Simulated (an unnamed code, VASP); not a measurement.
# Al5InAs6: VASP beside the unnamed code

```
CELL_PARAMETERS angstrom
3.54303 2.04557 6.72601
-3.54303 2.04557 6.72601
0.00000 -4.09114 6.72601
ATOMIC_POSITIONS crystal
Al 0.49602 0.83764 0.16650
Al 0.16650 0.49602 0.83764
Al 0.83764 0.16650 0.49602
Al 0.99850 0.99850 0.99850
Al 0.33573 0.33573 0.33573
In 0.66662 0.66662 0.66662
As 0.62012 0.97669 0.27280
As 0.27280 0.62012 0.97669
As 0.97669 0.27280 0.62012
As 0.12251 0.12251 0.12251
As 0.79760 0.79760 0.79760
As 0.46026 0.46026 0.46026
```

Alike in both runs: functional PBE; k mesh 6 × 6 × 6; occupations gaussian, width 0.02 eV; no spin polarisation.

The unnamed code relaxed the structure, and its values are those at the end. VASP's run is a single point on that final structure, the one shown.

|  | VASP | unnamed code |
| --- | --- | --- |
| version | VASP 6.6.1 | unnamed code |
| potentials or method | VASP PAW PBE potentials, release 64 (Al, In_d, As) | scalar-relativistic, plane waves, PAW |
| plane-wave cutoff (eV) | 520 | 420 |
| valence electrons in the cell | 58 | 118 |

The unnamed code gave:

```
gap on the k mesh at the Fermi level (eV) : 1.34
least direct gap on the mesh (eV)         : 1.34
pressure (GPa)                            : 0.0
```

Q: Estimate VASP's values.

A: gap on the k mesh at the Fermi level (eV): 1.35; least direct gap on the mesh (eV): 1.35; pressure (GPa): 0.1.

VASP's potentials hold 58 valence electrons a cell and the unnamed code's 118, so a difference there can come from the potentials and not from the codes.

Run times:

- unnamed code: 74 s of wall time on 4 threads of an Arm Neoverse V2, started by `dft run input.yaml --threads 4 --pin off --max-ram 8192MiB --backend cpu --events-out ev --progress --plain --runs-dir out`.

Each time is that of a single run on a shared host, so it is rough. The unnamed code's time covers its whole relaxation, of 4 steps. The unnamed code was a development build. These times show the scale of the cost.
